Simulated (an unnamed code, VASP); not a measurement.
SnO: VASP beside the unnamed code

The input INCAR:

```
SYSTEM = SnO
PREC = Accurate
ENCUT = 520
EDIFF = 1E-6
ISMEAR = 0
SIGMA = 0.05
LREAL = .False.
LASPH = .True.
NELM = 120
ALGO = Normal
ISIF = 2
LWAVE = .False.
LCHARG = .False.
LDIPOL = .True.
IDIPOL = 3
DIPOL = 0.5 0.5 0.397
GGA = PE
IVDW = 12
NBANDS = 50
GGA_COMPAT = .False.
NELMDL = -8
```

The input KPOINTS:

```
regular mesh
0
Gamma
  7 8 1
  0 0 0
```

The input POSCAR:

```
SnO
1.0
    3.9397257363      0.0000000000      0.0000000000
    0.0000000000      3.3762903393      0.0000000000
    0.0000000000      0.0000000000     22.8268120960
Sn O
4 4
Direct
    0.1289479772      0.2500000000      0.3138154385
    0.6289479772      0.7500000000      0.1971365945
    1.2956146439      1.2500000000      0.5969651846
    0.7956146439      0.7500000000      0.4802863405
    0.4310520228      0.7500000000      0.2846288094
   -0.0689479772      0.2500000000      0.2263232236
    0.9935105983      0.7500000000      0.5677785554
    1.4935105983      1.2500000000      0.5094729697
```

Input for the unnamed code:

```yaml
crystal:
  lattice:
    - [3.9397257363, 0.0, 0.0]
    - [0.0, 3.3762903393, 0.0]
    - [0.0, 0.0, 22.826812096]
  atoms:
    - { symbol: Sn, position: [0.1289479772, 0.25, 0.3138154385] }
    - { symbol: Sn, position: [0.6289479772, 0.75, 0.1971365945] }
    - { symbol: O, position: [0.4310520228, 0.75, 0.2846288094] }
    - { symbol: O, position: [-0.0689479772, 0.25, 0.2263232236] }
    - { symbol: Sn, position: [1.2956146439, 1.25, 0.5969651846] }
    - { symbol: Sn, position: [0.7956146439, 0.75, 0.4802863405] }
    - { symbol: O, position: [0.9935105983, 0.75, 0.5677785554] }
    - { symbol: O, position: [1.4935105983, 1.25, 0.5094729697] }
basis:
  ecutwfc: 420
kpoints:
  mp_grid: { grid: [7, 8, 1] }
hamiltonian:
  xc: pbe
  pseudopotentials: { kind: paw, paw: { folder: soft_1 } }
  dispersion: d3bj
scf:
  occupations: { method: gaussian, width: 0.05 }
output:
  forces: true
  eigenvalues: true
efield:
  axis: 3
  dipole_correction: true
  ramp_width: 0.04
```

Alike in both runs: task single point; functional PBE; dispersion D3(BJ); k mesh 7 × 8 × 1; occupations gaussian, width 0.05 eV; no spin polarisation.

```csv
,VASP,unnamed code
version,VASP 6.6.1,unnamed code
potentials or method,"VASP PAW PBE potentials, release 64 (Sn_d, O)","scalar-relativistic, plane waves, PAW"
plane-wave cutoff (eV),520,420
valence electrons in the cell,80,80
```

```tsv
	VASP	unnamed code	unnamed code less VASP
gap on the k mesh at the Fermi level (eV)	2.23	2.25	+0.013
least direct gap on the mesh (eV)	2.60	2.61	+0.015
rms of the force components (eV/Å)	0.051	0.023	-0.0281
```

Cost of the runs:

|  | VASP | unnamed code |
| --- | --- | --- |
| wall time | not given | 8.6 s |
| run on | 1 core | 2 threads |
| processor | virtual AMD Turin | Intel Xeon 6975P-C (Granite Rapids) |
| launch command | `mpirun -np 1 vasp_std > vasp.out` | `dft run input.yaml --threads 2 --pin off --max-ram 6144MiB --backend cpu --events-out ev --progress --plain --runs-dir out` |

Each time is that of a single run on a shared host, so it is rough. A time includes anything else that the run computed. The unnamed code was a development build.
